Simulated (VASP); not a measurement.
The system is Co.

```xyz
2
Lattice="-1.7994 -3.5987 -1.7994 -1.7994 0.0000 -1.7994 1.7994 0.0000 -1.7994" Properties=species:S:1:pos:R:3 pbc="T T T"
Co    0.0000    0.0000    0.0000
Co    0.0000   -1.7994   -1.7994
```

This isn't the form of Co at room conditions, which is hcp.

Base run:

```yaml
Program: VASP 6.6.1
Functional: PBE
Potentials_or_basis: VASP PAW PBE potentials, release 64 (Co)
Cutoff: 600 eV
k_mesh: 7 × 12 × 10
Occupations: fermi-dirac, width 0.1 eV
Spin: collinear spin, ferromagnetic start
Starting_moments: "[3.0, 3.0] μB"
```

Its results: pressure -11.9 GPa.

Q: The run is repeated on the same cell with these changes: spin from collinear spin, ferromagnetic start to no spin polarisation; further incar settings from ALGO = Normal; EDIFF = 1e-06; NBANDS = 20; ISYM = 0 to ALGO = Normal; EDIFF = 1e-06; NBANDS = 16; ISYM = 0. What comes out?

A: Pressure -22.8 GPa.

Caveats: the cell stands under tension.

Time and hardware: of two timed runs behind this (PBE single point; inputs of 2 atoms), the shorter needed 4.1 min of wall time and the longer 9.4 min, on one MPI rank of virtual AMD Turin. Launch command: `mpirun -np 1 vasp_std > vasp.out`. The hosts were shared with other jobs.
